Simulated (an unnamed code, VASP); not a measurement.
## AlN: VASP beside the unnamed code

```
Al N
1.0
     0.00000    2.01887    2.01887
     2.07015    0.00000    2.01887
     2.07015    2.01887    0.00000
Al N
1 1
Direct
  0.00000 0.00000 0.00000
  0.50000 0.50000 0.50000
```

Change from the starting cell: uniaxial_x strain +2.5%.

Alike in both runs: task single point; functional HSE06; k mesh 8 × 8 × 8; no spin polarisation.

|  | VASP | unnamed code |
| --- | --- | --- |
| version | VASP 6.6.1 | unnamed code |
| potentials or method | VASP PAW PBE potentials, release 64 (Al, N) | plane waves, PAW |
| plane-wave cutoff (eV) | 520 | 420 |
| occupations | gaussian, width 0.01 eV | fixed |
| valence electrons in the cell | 8 | 8 |

|  | VASP | unnamed code | unnamed code less VASP |
| --- | --- | --- | --- |
| gap on the k mesh at the Fermi level (eV) | 5.54 | 5.61 | +0.070 |
| pressure (GPa) | -7.7 | -7.8 | -0.08 |
| traceless stress, the component that is largest in VASP (GPa) | -3.86 | -3.90 | -0.040 |

The unnamed code's warnings: stress exchange threshold loose, stress scf threshold loose.
